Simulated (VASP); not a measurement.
Here is a VASP 6.6.1 calculation.

POSCAR

```
CdTe
1.0
    0.0188925545      3.2824478948      3.2824478948
    3.2824478948      0.0188925545      3.2824478948
    3.2824478948      3.2824478948      0.0188925545
Cd Te
1 1
Direct
    0.0005719594      0.0005719594      0.0005719594
    0.2494280406      0.2494280406      0.2494280406
```

File INCAR.step1:

```
SYSTEM = CdTe
ALGO = Normal ; EDIFF = 1E-4
ENCUT = 520 ; GGA = PE
ISMEAR = 0 ; LASPH = .True.
LCHARG = .False. ; LREAL = .False.
LWAVE = .True. ; NBANDS = 16
NELM = 80 ; PREC = Accurate
SIGMA = 0.01
```

File INCAR.step2:

```
SYSTEM = CdTe
ALGO = Normal ; EDIFF = 1E-7
ENCUT = 520 ; ISIF = 2
ISMEAR = 0 ; ISTART = 1
LASPH = .True. ; LCHARG = .False.
LMIXTAU = .True. ; LREAL = .False.
LWAVE = .False. ; METAGGA = R2SCAN
NBANDS = 16 ; NELM = 80
PREC = Accurate ; SIGMA = 0.01
```

The input KPOINTS:

```
k-points
0
Gamma
  6 6 6
  0 0 0
```

Potentials or basis: VASP PAW PBE potentials, release 64 (Cd, Te).

Command:

```bash
$ cat potpaw_PBE.64/Cd/POTCAR potpaw_PBE.64/Te/POTCAR > POTCAR
$ cp INCAR.step1 INCAR
$ mpirun -np 1 vasp_std > vasp.out
$ cp INCAR.step2 INCAR
$ mpirun -np 1 vasp_std > vasp.out
```

Question: What does it give for the band gap on the k mesh?

Answer: 1.16 eV.

Question: Estimate the pressure.

Answer: 0.3 GPa.

Stress tensor (GPa, compression positive):
```
 0.33 -0.12 -0.12
-0.12  0.33 -0.12
-0.12 -0.12  0.33
```

Caveat: the cell differs from its parent crystal (epitaxial 111 strain -0.5%); the PAW data sets were made with another functional, which shifts forces and pressure a little; spin-orbit coupling is left out, which moves the levels of the heavy elements.

The r2SCAN single point behind this (2 atoms in its input) needed 97 s of wall time on one MPI rank of Intel Xeon Platinum 8375C (Ice Lake). The host was shared, so the time is rough.
